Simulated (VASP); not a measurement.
LiBr:

```xyz
2
Lattice="0.0000 2.7506 2.7506 2.7506 0.0000 2.7506 2.7506 2.7506 0.0000" Properties=species:S:1:pos:R:3 pbc="T T T"
Br    2.7506    2.7506    2.7506
Li    0.0000    0.0000    0.0000
```

Base run:

```yaml
Program: VASP 6.6.1
Functional: BLYP
Potentials_or_basis: VASP PAW PBE potentials, release 64 (Br, Li_sv)
Cutoff: 750 eV
k_mesh: 8 × 8 × 8
Occupations: gaussian, width 0.05 eV
Spin: no spin polarisation
```

Its results: band gap on the k mesh 5.12 eV, direct; pressure 1.7 GPa.

Question: The run is repeated on the same cell with these changes: functional from BLYP to PBEsol; occupations from gaussian, width 0.05 eV to fermi-dirac, width 0.05 eV. What comes out?

Answer: Band gap on the k mesh 4.77 eV, direct; pressure -1.3 GPa.

Caveats: the PAW data sets were made with another functional, which shifts forces and pressure a little.

Of two timed runs behind this (inputs of 2 atoms), the shorter took 18 s of wall time and the longer 24 s, on one MPI rank of AMD EPYC 7R43 (Zen 3) or Intel Xeon 6975P-C (Granite Rapids). The hosts were shared with other jobs.
